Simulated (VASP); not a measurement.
**WS2: single point with PBEsol**

Crystal: WS2.

```
W S
1.0
     3.15743   -0.00034    0.00078
    -3.15688    5.65410   -0.03763
    -0.00010   -0.04378    6.59708
W S
2 4
Cartesian
  0.0677 -0.2743 -0.0119
  -1.5106 3.1264 -0.1776
  0.0676 1.8827 1.2305
  1.6468 0.9253 5.1778
  -1.5109 4.7409 1.6187
  0.0684 3.7211 4.7520
```

- Program: VASP 6.6.1
- Task: single point
- Functional: PBEsol
- Potentials or basis: VASP PAW PBE potentials, release 64 (W_sv, S)
- Cutoff: 500 eV
- k mesh: 6 × 6 × 4
- Occupations: fermi-dirac, width 0.05 eV
- Spin: no spin polarisation
- Dipole correction: no
- Further INCAR settings: ALGO = Normal; EDIFF = 1e-06; NBANDS = 35

```json
{
  "Pressure": "0.1 GPa",
  "Largest force": "0.023 eV/Å",
  "Band gap on the k mesh": "0.02 eV"
}
```

Forces in eV/Å, atoms in the order of the input:
```
W    0.000  0.014 -0.004
W    0.000 -0.014  0.004
S    0.000  0.001  0.018
S    0.000 -0.001 -0.018
S    0.000  0.006  0.023
S    0.000 -0.006 -0.023
```

Levels at points of the mesh, in eV from the valence-band top:
```tsv
k point	band 23	band 24	band 25	band 26	band 27	band 28	band 29	band 30
(0.00, 0.00, 0.00)	-1.33	-0.88	-0.41	-0.08	0.20	0.84	2.33	2.92
(0.50, 0.00, 0.00)	-2.25	-2.25	-1.03	-1.03	2.40	2.40	2.99	2.99
(0.00, 0.50, 0.00)	-1.51	-1.30	-1.00	-0.92	0.13	0.36	2.11	3.08
(0.50, 0.50, 0.00)	-2.28	-2.28	-1.29	-1.28	2.50	2.50	2.76	2.76
(0.00, 0.00, 0.50)	-1.25	-0.64	-0.08	-0.07	0.17	0.93	2.20	2.91
(0.50, 0.00, 0.50)	-2.14	-2.14	-1.08	-1.08	2.40	2.40	3.25	3.25
(0.00, 0.50, 0.50)	-1.42	-1.39	-1.00	-0.34	0.23	0.24	2.84	2.85
(0.50, 0.50, 0.50)	-2.25	-2.24	-1.44	-1.44	2.35	2.35	2.79	2.79
```

Wall time 5.9 min on 1 thread of Oxide Virtual Turin-like Processor, on a shared host, peak memory 0.34 GiB.

Caveat: the PAW data sets were made with another functional, which shifts forces and pressure a little; spin-orbit coupling is left out, which moves the levels of the heavy elements. A k mesh can miss the band edges.
